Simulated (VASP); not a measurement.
## NbP: single point with PBEsol

The system is NbP.

```xyz
4
Lattice="-1.6731 1.6731 5.7174 1.6731 -1.6731 5.7174 1.6731 1.6731 -5.7174" Properties=species:S:1:pos:R:3 pbc="T T T"
Nb    0.0000    0.0000    5.7175
Nb    1.6731    0.0000    2.8588
P     0.0000    0.0000    0.9447
P     0.0000    1.6731    3.8034
```

```
Program             : VASP 6.6.1
Task                : single point
Functional          : PBEsol
Potentials or basis : VASP PAW PBE potentials, release 64 (Nb_sv, P)
Cutoff              : 520 eV
k mesh              : 14 × 14 × 14
Occupations         : gaussian, width 0.05 eV
Spin                : no spin polarisation
```

```yaml
Pressure: -5.6 GPa
Band_gap_on_the_k_mesh: zero (bands 18 and 19 overlap by 0.13 eV)
```

Stress tensor (GPa, compression positive):
```
-5.63  0.00  0.00
 0.00 -5.63  0.00
 0.00  0.00 -5.48
```

Levels at points of the mesh, in eV from the Fermi level:
| k point | band 14 | band 15 | band 16 | band 17 | band 18 | band 19 | band 20 | band 21 | band 22 | band 23 |
| --- | --- | --- | --- | --- | --- | --- | --- | --- | --- | --- |
| (0.00, 0.00, 0.00) | -2.24 | -2.16 | -1.73 | -1.35 | -1.35 | 0.82 | 1.60 | 2.68 | 3.16 | 3.16 |
| (0.50, 0.00, 0.00) | -3.23 | -2.32 | -1.87 | -1.53 | -0.11 | 0.06 | 1.32 | 2.46 | 2.64 | 3.28 |
| (0.50, 0.50, 0.00) | -4.64 | -2.84 | -2.84 | -0.45 | -0.45 | 2.98 | 2.98 | 3.09 | 3.09 | 4.06 |
| (0.50, 0.50, 0.50) | -2.71 | -2.71 | -2.71 | -0.51 | -0.51 | 1.19 | 1.19 | 2.33 | 2.33 | 3.61 |

It took 9.5 min on 1 thread of AMD EPYC 9R45 96-Core Processor (Zen 5), with other jobs on the host, peak memory 0.53 GiB.

Caveat: the cell stands under tension; the PAW data sets were made with another functional, which shifts forces and pressure a little.
